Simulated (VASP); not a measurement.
# Au3C in VASP: a series of runs

Au3C is run at these levels: PBEsol; tasks: single point.

Everything below comes from runs of VASP 6.6.1. Logs are shortened: lines on timing, memory, paths and dates and some standing lists are left out, and cuts for length are marked.

### Step 1. The cell of the first run

The cell holds a slab with vacuum, 4 atoms: a = 2.888 Å, b = 2.888 Å, c = 19.533 Å, α = 90.00°, β = 90.00°, γ = 90.00°.

### Step 2. Single point, PBEsol

INCAR reads:

```
SYSTEM = Au3C
PREC = Accurate
ENCUT = 520
EDIFF = 1E-6
ISMEAR = 0
SIGMA = 0.1
LREAL = .FALSE.
LASPH = .TRUE.
NELM = 80
ALGO = Normal
ISIF = 2
LWAVE = .FALSE.
LCHARG = .FALSE.
LDIPOL = .TRUE.
IDIPOL = 3
DIPOL = 0.5 0.5 0.357
GGA = PS
NBANDS = 26
```

KPOINTS reads:

```
regular mesh
0
G
  9 9 1
  0 0 0
```

POSCAR reads:

```
Au3C
1.0
    2.8877312819      0.0000000000      0.0000000000
    0.0000000000      2.8877312819      0.0000000000
    0.0000000000      0.0000000000     19.5329374166
Au C
3 1
Direct
    0.5000000000      0.5000000000      0.2047823077
    0.0000000000      0.0000000000      0.3080165616
    0.5000000000      0.3432632370      0.4214728001
    0.5000000000      0.8333333333      0.4924761567
```

Potentials or basis: VASP PAW PBE potentials, release 64 (Au, C).

Started as:

```bash
$ cat potpaw_PBE.64/Au/POTCAR potpaw_PBE.64/C/POTCAR > POTCAR
$ mpirun -np 1 vasp_std > vasp.out
```

OUTCAR:

```text
SYSTEM = Au3C
   PREC = Accurate
   ENCUT = 520
   EDIFF = 1E-6
   ISMEAR = 0
   LREAL = .FALSE.
   LASPH = .TRUE.
   NELM = 80
   ISIF = 2
   GGA = PS

 ion  position               nearest neighbor table
   1  0.500  0.500  0.205-   2 2.87   2 2.87   2 2.87   2 2.87
   2  0.000  0.000  0.308-   3 2.82   3 2.82   1 2.87   1 2.87   1 2.87   1 2.87   3 3.25   3 3.25

   3  0.500  0.343  0.421-   4 1.98   4 2.02   2 2.82   2 2.82   2 3.25   2 3.25
   4  0.500  0.833  0.492-   3 1.98   3 2.02

  LATTYP: Found a simple tetragonal cell.
 ALAT       =     2.8877312819
 C/A-ratio  =     6.7641118615

  Lattice vectors:

 A1 = (   2.8877312819,   0.0000000000,   0.0000000000)
 A2 = (   0.0000000000,   2.8877312819,   0.0000000000)
 A3 = (   0.0000000000,   0.0000000000,  19.5329374166)

Analysis of symmetry for initial positions (statically):
=====================================================================
 Subroutine PRICEL returns:
 Original cell was already a primitive cell.

 Routine SETGRP: Setting up the symmetry group for a
 simple tetragonal supercell.

 Subroutine GETGRP returns: Found  2 space group operations
 (whereof  2 operations were pure point group operations)
 out of a pool of 16 trial point group operations.

The static configuration has the point symmetry C_1h.

Analysis of symmetry for dynamics (positions and initial velocities):
=====================================================================
 Subroutine PRICEL returns:
 Original cell was already a primitive cell.

 Routine SETGRP: Setting up the symmetry group for a
 simple tetragonal supercell.

 Subroutine GETGRP returns: Found  2 space group operations
 (whereof  2 operations were pure point group operations)
 out of a pool of 16 trial point group operations.

The dynamic configuration has the point symmetry C_1h.

 Subroutine INISYM returns: Found  2 space group operations
 (whereof  2 operations are pure point group operations),
 and found     1 'primitive' translations

----------------------------------------------------------------------------------------

                                     Primitive cell

  volume of cell :     162.8850

  direct lattice vectors                    reciprocal lattice vectors
     2.887731282  0.000000000  0.000000000     0.346292609  0.000000000  0.000000000
     0.000000000  2.887731282  0.000000000     0.000000000  0.346292609  0.000000000
     0.000000000  0.000000000 19.532937417     0.000000000  0.000000000  0.051195577

  length of vectors
     2.887731282  2.887731282 19.532937417     0.346292609  0.346292609  0.051195577

  position of ions in fractional coordinates (direct lattice)
     0.500000000  0.500000000  0.204782308
     0.000000000  0.000000000  0.308016562
     0.500000000  0.343263237  0.421472800
     0.500000000  0.833333333  0.492476157

  ion indices of the primitive-cell ions
   primitive index   ion index
                 1           1
                 2           2
                 3           3
                 4           4

----------------------------------------------------------------------------------------

 KPOINTS: regular mesh

Automatic generation of k-mesh.
 Grid dimensions read from file:
 generate k-points for:    9    9    1

 Generating k-lattice:

  Cartesian coordinates                     Fractional coordinates (reciprocal lattice)
     0.038476957  0.000000000  0.000000000     0.111111111  0.000000000  0.000000000
     0.000000000  0.038476957  0.000000000     0.000000000  0.111111111  0.000000000
     0.000000000  0.000000000  0.051195577     0.000000000  0.000000000  1.000000000

  Length of vectors
     0.038476957  0.038476957  0.051195577

  Shift w.r.t. Gamma in fractional coordinates (k-lattice)
     0.000000000  0.000000000  0.000000000

 Subroutine IBZKPT returns following result:
 ===========================================

 Found     25 irreducible k-points:

 Following reciprocal coordinates:
            Coordinates               Weight
  0.000000  0.000000  0.000000      1.000000
  0.111111  0.000000  0.000000      2.000000
  0.000000  0.111111  0.000000      2.000000
  0.222222  0.000000  0.000000      2.000000
  0.000000  0.222222  0.000000      2.000000
  0.333333  0.000000  0.000000      2.000000
[... 16 lines left out ...]
  0.444444  0.333333  0.000000      4.000000
 -0.333333  0.444444  0.000000      4.000000
   k-points           NKPTS =     25   k-points in BZ     NKDIM =     25   number of bands    NBANDS=     26
   number of dos      NEDOS =    301   number of ions     NIONS =      4
   total plane-waves  NPLWV =  86400
   dimension x,y,z NGX =    24 NGY =   24 NGZ =  150
   dimension x,y,z NGXF=    48 NGYF=   48 NGZF=  300
   ions per type =               3   1
   NGX,Y,Z   is equivalent  to a cutoff of  13.82, 13.82, 12.77 a.u.
   NGXF,Y,Z  is equivalent  to a cutoff of  27.63, 27.63, 25.53 a.u.
 SYSTEM =  Au3C
   PREC   = accura    normal or accurate (medium, high low for compatibility)
   ISTART =      0    job   : 0-new  1-cont  2-samecut
   ICHARG =      2    charge: 1-file 2-atom 10-const
   ISPIN  =      1    spin polarized calculation?
   LNONCOLLINEAR =      F non collinear calculations
   LSORBIT =      F    spin-orbit coupling
   LASPH  =      T    aspherical Exc in radial PAW
   ENCUT  =  520.0 eV  38.22 Ry    6.18 a.u.   5.37  5.37 36.32*2*pi/ulx,y,z
   NELM   =     80;   NELMIN=  2; NELMDL= -5     # of ELM steps
   EDIFF  = 0.1E-05   stopping-criterion for ELM
   LREAL  =      F    real-space projection
   EDIFFG = 0.1E-04   stopping-criterion for IOM
   NSW    =      0    number of steps for IOM
   IBRION =     -1    ionic relax: 0-MD 1-quasi-New 2-CG
   NFREE  =      0    steps in history (QN), initial steepest desc. (CG)
   ISIF   =      2    stress and relaxation
   ISYM   =      2    0-nonsym 1-usesym 2-fastsym
   POTIM  = 0.5000    time-step for ionic-motion
   TEBEG  =    0.0;   TEEND  =   0.0 temperature during run
   PSTRESS=    0.0 pullay stress
   NELECT =      37.0000    total number of electrons
   NUPDOWN=      -1.0000    fix difference up-down
   EMIN   =  10.00;   EMAX   =-10.00  energy-range for DOS
   EFERMI =   0.00;   METHOD = LEGACY
   ISMEAR =     0;   SIGMA  =   0.10  broadening in eV -4-tet -1-fermi 0-gaus
   EFERMI_NEDOS =   21; number of points for ismear=-14 and -15
   IALGO  =     38    algorithm
   IMIX   =      4    mixing-type and parameters
     AMIX     =   0.40;   BMIX     =  1.00
     AMIX_MAG =   1.60;   BMIX_MAG =  1.00
  volume/ion in A,a.u.               =      40.72       274.80
  Fermi-wavevector in a.u.,A,eV,Ry     =   0.998884  1.887617 13.575473  0.997769
  Thomas-Fermi vector in A             =   2.131137
   LORBIT       =      0    0 simple, 1 ext, 2 COOP (PROOUT), +10 PAW based schemes
   GGA     = PS    functional components
   LHFCALC =     F    Hartree Fock is set to
   AEXX    =    0.0000 exact exchange contribution
   IVDW    =     0    specifies the selected vdW correction
   LEPSILON=     F    determine dielectric tensor
   LRPA    =     F    only Hartree local field effects (RPA)
 non-spin polarized calculation
 Gauss-broadening in eV      SIGMA  =   0.10
  energy-cutoff  :      520.00
  volume of cell :      162.89
 maximum number of plane-waves:      4431
 NGX is ok and might be reduce to    24

 dipolmoment           0.000000      0.000000     -0.149420 electrons x Angstroem

 number of electron      37.0000004 magnetization

 dipolmoment           0.000000      0.000000      0.067618 electrons x Angstroem

 Free energy of the ion-electron system (eV)
  ---------------------------------------------------
  ext. energy  EPLUGINS =         0.00000000
  ---------------------------------------------------
  free energy    TOTEN  =       -15.72563840 eV

  energy without entropy =      -15.71511065  energy(sigma->0) =      -15.72037453

 E-fermi :  -0.6597     XC(G=0):  -5.5376

 val. band max:       -0.6887852651   @ k =   0.2222   0.1111   0.0000
 cond. band min:      -0.6571921151   @ k =   0.2222   0.2222   0.0000
 fundamental gap:      0.0315931501
 Fermi energy:        -0.6596862199

 k-point     1 :       0.0000    0.0000    0.0000
  band No.  band energies     occupation
      1     -13.0877      2.00000
      2      -9.1294      2.00000
      3      -7.7798      2.00000
      4      -7.5670      2.00000
      5      -7.0423      2.00000
      6      -6.9464      2.00000
[... 18 lines left out ...]
     25       6.5202      0.00000
     26       6.8939      0.00000

 k-point     2 :       0.1111    0.0000    0.0000
  band No.  band energies     occupation
      1     -12.9734      2.00000
      2      -8.8836      2.00000
      3      -7.7258      2.00000
      4      -7.2880      2.00000
      5      -6.9739      2.00000
      6      -6.7624      2.00000
[... 18 lines left out ...]
     25       6.6456      0.00000
     26       7.1137      0.00000

 k-point     3 :       0.0000    0.1111    0.0000
  band No.  band energies     occupation
      1     -12.9214      2.00000
      2      -8.9652      2.00000
      3      -7.5904      2.00000
      4      -7.5114      2.00000
      5      -7.1242      2.00000
      6      -6.7440      2.00000
[... 18 lines left out ...]
     25       6.6810      0.00000
     26       7.2143      0.00000

 k-point     4 :       0.2222    0.0000    0.0000
  band No.  band energies     occupation
      1     -12.6717      2.00000
      2      -8.2685      2.00000
      3      -7.5948      2.00000
      4      -6.8558      2.00000
      5      -6.6413      2.00000
      6      -6.5300      2.00000
[... 18 lines left out ...]
     25       6.7686      0.00000
     26       7.2525      0.00000

 k-point     5 :       0.0000    0.2222    0.0000
  band No.  band energies     occupation
      1     -12.5319      2.00000
      2      -8.6429      2.00000
      3      -7.3935      2.00000
      4      -7.1133      2.00000
      5      -6.9818      2.00000
      6      -6.5085      2.00000
[... 18 lines left out ...]
     25       6.7030      0.00000
     26       7.4696      0.00000

 k-point     6 :       0.3333    0.0000    0.0000
  band No.  band energies     occupation
      1     -12.2999      2.00000
      2      -7.7272      2.00000
      3      -7.4323      2.00000
      4      -6.8695      2.00000
      5      -6.6134      2.00000
      6      -6.3835      2.00000
[... 427 lines left out ...]
 k-point    21 :      -0.2222    0.4444    0.0000
  band No.  band energies     occupation
      1     -11.7633      2.00000
      2      -7.4045      2.00000
      3      -7.0483      2.00000
      4      -6.6825      2.00000
      5      -6.0438      2.00000
      6      -5.8890      2.00000
[... 18 lines left out ...]
     25       7.9208      0.00000
     26       8.6031      0.00000

 k-point    22 :       0.3333    0.3333    0.0000
  band No.  band energies     occupation
      1     -11.5778      2.00000
      2      -7.5949      2.00000
      3      -7.2081      2.00000
      4      -6.7441      2.00000
      5      -6.3936      2.00000
      6      -6.0016      2.00000
[... 18 lines left out ...]
     25       7.3350      0.00000
     26       7.9967      0.00000

 k-point    23 :       0.4444    0.3333    0.0000
  band No.  band energies     occupation
      1     -11.3594      2.00000
      2      -7.6332      2.00000
      3      -7.4371      2.00000
      4      -6.9196      2.00000
      5      -6.6110      2.00000
      6      -6.0135      2.00000
[... 18 lines left out ...]
     25       7.1421      0.00000
     26       8.1523      0.00000

 k-point    24 :      -0.3333    0.4444    0.0000
  band No.  band energies     occupation
      1     -11.5051      2.00000
      2      -7.6114      2.00000
      3      -7.2733      2.00000
      4      -6.7799      2.00000
      5      -6.3033      2.00000
      6      -5.9687      2.00000
[... 18 lines left out ...]
     25       7.2141      0.00000
     26       8.1212      0.00000

 [... further k-points ...]

------------------------ aborting loop because EDIFF is reached ----------------------------------------

 vacuum level on the upper side and lower side of the slab       (xc-potential included)         0.707        -0.833

  FORCE on cell =-STRESS in cart. coord.  units (eV):
  Direction    XX          YY          ZZ          XY          YZ          ZX
  --------------------------------------------------------------------------------------
  -------------------------------------------------------------------------------------
  Total       -2.9508266      0.3735121     -0.1058161      0.0000000      0.9127030      0.0000000
  in kB      -29.0250618      3.6739576     -1.0408334      0.0000000      8.9775732      0.0000000
  external PRESSURE =      -8.7973125 kB  Pullay stress =       0.0000000 kB

 VOLUME and BASIS-vectors are now :
 -----------------------------------------------------------------------------
  energy-cutoff  :      520.00
  volume of cell :      162.89
      direct lattice vectors                 reciprocal lattice vectors
     2.887731282  0.000000000  0.000000000     0.346292609  0.000000000  0.000000000
     0.000000000  2.887731282  0.000000000     0.000000000  0.346292609  0.000000000
     0.000000000  0.000000000 19.532937417     0.000000000  0.000000000  0.051195577

 POSITION                                       TOTAL-FORCE (eV/Angst)
 -----------------------------------------------------------------------------------
      1.44387      1.44387      4.00000         0.000000      0.030493      0.037594
      0.00000      0.00000      6.01647         0.000000     -0.297410     -0.013005
      1.44387      0.99125      8.23260         0.000000     -0.009811     -0.072607
      1.44387      2.40644      9.61951         0.000000      0.276729      0.048017
 -----------------------------------------------------------------------------------
    total drift:                                0.000000     -0.000041      0.000301

  FREE ENERGIE OF THE ION-ELECTRON SYSTEM (eV)
  ---------------------------------------------------
  free  energy   TOTEN  =       -15.7256384014 eV

  energy  without entropy=      -15.7151106539  energy(sigma->0) =      -15.72037453

 vacuum level on the upper side and lower side of the slab         6.113         4.602
```

Run time: 2.9 min. Hardware: 1 thread of AMD EPYC 7R13 (Zen 3), shared host; peak memory 0.29 GiB.

Results:

```
Free energy            : -15.7256 eV
Largest force          : 0.298 eV/Å
Band gap on the k mesh : zero (an odd number of electrons rules out a gap without spin polarisation)
```

Forces on the atoms (eV/Å):
```
Au   0.000  0.030  0.038
Au   0.000 -0.297 -0.013
Au   0.000 -0.010 -0.073
C    0.000  0.277  0.048
```

Levels at points of the mesh, in eV from the Fermi level:
```
           k point  band 16  band 17  band 18  band 19  band 20  band 21  band 22  band 23
(0.00, 0.00, 0.00)    -1.97    -1.94    -1.77    -0.66     0.94     2.15     3.14     5.23
```

Caveat: the PAW data sets were made with another functional, which shifts forces and pressure a little; spin-orbit coupling is left out, which moves the levels of the heavy elements.

### Step 3. Single point, PBEsol

INCAR, as its differences from that of step 2:

```diff
@@ -8,3 +8,3 @@
 LASPH = .TRUE.
-NELM = 80
+NELM = 60
 ALGO = Normal
@@ -15,3 +15,3 @@
 IDIPOL = 3
-DIPOL = 0.5 0.5 0.357
+DIPOL = 0.5 0.5 0.360
 GGA = PS
```

KPOINTS reads:

```
Automatic mesh
0
G
  9 9 1
  0 0 0
```

POSCAR, as its differences from that of step 2:

```diff
@@ -10,3 +10,3 @@
     0.0000000000      0.0000000000      0.3080165616
-    0.5000000000      0.3432632370      0.4214728001
-    0.5000000000      0.8333333333      0.4924761567
+    0.5000000000      0.5023586655      0.4162439051
+    0.5000000000      0.6666666667      0.5104159725
```

Potentials or basis: VASP PAW PBE potentials, release 64 (Au, C).

Started as:

```bash
$ cat potpaw_PBE.64/Au/POTCAR potpaw_PBE.64/C/POTCAR > POTCAR
$ mpirun -np 1 vasp_std > vasp.out
```

It took 3.4 min on 1 thread of AMD EPYC 7R13 (Zen 3), shared host; peak memory 0.29 GiB.

It converged, with:

- Free energy: -15.0816 eV
- Largest force: 0.115 eV/Å
- Band gap on the k mesh: zero (an odd number of electrons rules out a gap without spin polarisation)

Forces on the atoms (eV/Å):
```
Au   0.000  0.005  0.072
Au   0.000 -0.007 -0.059
Au   0.000 -0.007 -0.115
C    0.000  0.010  0.102
```

Levels at points of the mesh, in eV from the Fermi level:
```
           k point  band 15  band 16  band 17  band 18  band 19  band 20  band 21  band 22  band 23  band 24
(0.00, 0.00, 0.00)    -2.52    -1.95    -1.92    -1.74    -1.50     0.84     2.20     2.32     5.25     6.16
```

Caveat: the PAW data sets were made with another functional, which shifts forces and pressure a little; spin-orbit coupling is left out, which moves the levels of the heavy elements.

(Part 1 of 2 ends here.)

The gap in the log of VASP goes by the Fermi energy; the results here count the filled bands.